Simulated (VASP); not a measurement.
## Hf3SnS4: single point with PBE

The system is Hf3SnS4.

```
Hf Sn S
1.0
     2.56624   -5.96539    0.00000
     2.56624    5.96539    0.00000
     0.00000    0.00000   13.01160
Hf Sn S
6 2 8
Direct
  0.15472 0.84528 0.96880
  0.15472 0.84528 0.53120
  0.80474 0.19526 0.75000
  0.84528 0.15472 0.46880
  0.84528 0.15472 0.03120
  0.19526 0.80474 0.25000
  0.78439 0.21561 0.25000
  0.21561 0.78439 0.75000
  0.96094 0.03906 0.87432
  0.66403 0.33597 0.93285
  0.96094 0.03906 0.62568
  0.66403 0.33597 0.56715
  0.03906 0.96094 0.37432
  0.33597 0.66403 0.43285
  0.03906 0.96094 0.12568
  0.33597 0.66403 0.06715
```

- Program: VASP 6.6.1
- Task: single point
- Functional: PBE
- Potentials or basis: VASP PAW PBE potentials, release 64 (Hf_pv, Sn_d, S)
- Cutoff: 500 eV
- k mesh: 3 × 3 × 1
- Occupations: gaussian, width 0.15 eV
- Spin: no spin polarisation
- Dipole correction: no
- Further INCAR settings: ALGO = Normal; EDIFF = 1e-06; NBANDS = 82

The pressure is -0.5 GPa, the largest force is 0.067 eV/Å and the band gap on the k mesh is zero (bands 68 and 69 overlap by 0.41 eV).

Forces on the atoms (eV/Å):
```
Hf   0.000  0.004 -0.004
Hf   0.000  0.004  0.004
Hf   0.000  0.008  0.000
Hf   0.000 -0.004 -0.004
Hf   0.000 -0.004  0.004
Hf   0.000 -0.008  0.000
Sn   0.000  0.013  0.000
Sn   0.000 -0.013  0.000
S    0.000  0.042  0.053
S    0.000 -0.027  0.016
S    0.000  0.042 -0.053
S    0.000 -0.027 -0.016
S    0.000 -0.042  0.053
S    0.000  0.027  0.016
S    0.000 -0.042 -0.053
S    0.000  0.027 -0.016
```

Levels at points of the mesh, in eV from the Fermi level:
| k point | band 64 | band 65 | band 66 | band 67 | band 68 | band 69 | band 70 | band 71 | band 72 | band 73 |
| --- | --- | --- | --- | --- | --- | --- | --- | --- | --- | --- |
| (0.00, 0.00, 0.00) | -0.97 | -0.81 | -0.72 | -0.56 | -0.13 | -0.10 | 0.02 | 0.43 | 0.90 | 1.10 |

Run time: 2.4 min on 1 thread of Intel Xeon 8481C, on a shared host, peak memory 0.56 GiB.

Caveat: the k points lie up to 0.48 Å⁻¹ apart; spin-orbit coupling is left out, which moves the levels of the heavy elements.
